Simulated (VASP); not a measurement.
Runs of VASP 6.6.1 on AlN. The structure is that of space group P-6m2 (No. 187), or close to it. The cells are those of the table. 

| cell | gap on the mesh (eV) |
| --- | --- |
| a = 2.960, b = 2.960, c = 28.000 Å, angles 90.0, 90.0, 120.0°, 2 atoms | 3.80 |
| a = 3.260, b = 3.260, c = 28.000 Å, angles 90.0, 90.0, 120.0°, 2 atoms | 2.96 |
| a = 2.910, b = 2.910, c = 28.000 Å, angles 90.0, 90.0, 120.0°, 2 atoms | (a) |
| a = 3.110, b = 3.110, c = 28.000 Å, angles 90.0, 90.0, 120.0°, 2 atoms | 3.46 |

Alike in all rows: task single point; level r2SCAN; potentials or basis VASP PAW PBE potentials, release 64 (Al, N); no spin polarisation; k mesh 9 × 9 × 1; cutoff (eV) 580; smearing gaussian 0.02 eV.

Q: Fill in the values left out.

A: (a) 3.88.

A k mesh can miss the band edges.

Timing: 4 timed runs behind this (r2SCAN single point; inputs of 2 atoms) took 2.9 to 8.6 min of wall time each, on one MPI rank of Intel Xeon (Emerald Rapids) or Intel Xeon 8481C. The hosts were shared with other jobs.
